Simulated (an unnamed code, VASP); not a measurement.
## TiS2: VASP beside the unnamed code

```
Ti S
1.0
     3.36589    0.00000    0.00000
    -1.68294    2.91494    0.00000
     0.00000    0.00000    5.61803
Ti S
1 2
Direct
  0.00000 0.00000 0.00000
  0.66667 0.33333 0.75000
  0.33333 0.66667 0.25000
```

Change from the starting cell: volume scaled by 0.96.

Alike in both runs: task single point; functional LDA; k mesh 9 × 9 × 5; occupations fermi-dirac, width 0.05 eV; no spin polarisation.

|  | VASP | unnamed code |
| --- | --- | --- |
| version | VASP 6.6.1 | unnamed code |
| potentials or method | VASP PAW LDA potentials, release 64 (Ti_sv, S), cutoff 500 eV | all-electron LAPW, scalar-relativistic |

The unnamed code gave:

- gap on the k mesh at the Fermi level (eV): none
- pressure (GPa): -2.5
- traceless stress, the component that is largest in VASP (GPa): 1.01
- rms of the force components (eV/Å): 0.013

Task: Estimate VASP's values.

Result: gap on the k mesh at the Fermi level (eV): none; pressure (GPa): -2.4; traceless stress, the component that is largest in VASP (GPa): 1.06; rms of the force components (eV/Å): 0.020.

LDA's correlation is that of Perdew and Zunger in VASP and of Perdew and Wang (1992) in the unnamed code. Atom by atom the forces differ by 0.007 eV/Å (rms over components). A gap of «none» marks a metal or a gap that the smearing closes. The unnamed code ran all-electron here, and VASP with PAW potentials.

Time and hardware:

- unnamed code: 7 s of wall time on 2 threads of an AMD EPYC 7R43 (Zen 3), started by `dft run input.yaml --threads 2 --pin off --max-ram 8192MiB --backend cpu --events-out ev --progress --plain --runs-dir out`.

Each time is that of a single run on a shared host, so it is rough. A run may also have computed things that aren't shown. The unnamed code was a development build. These times show the scale of the cost.
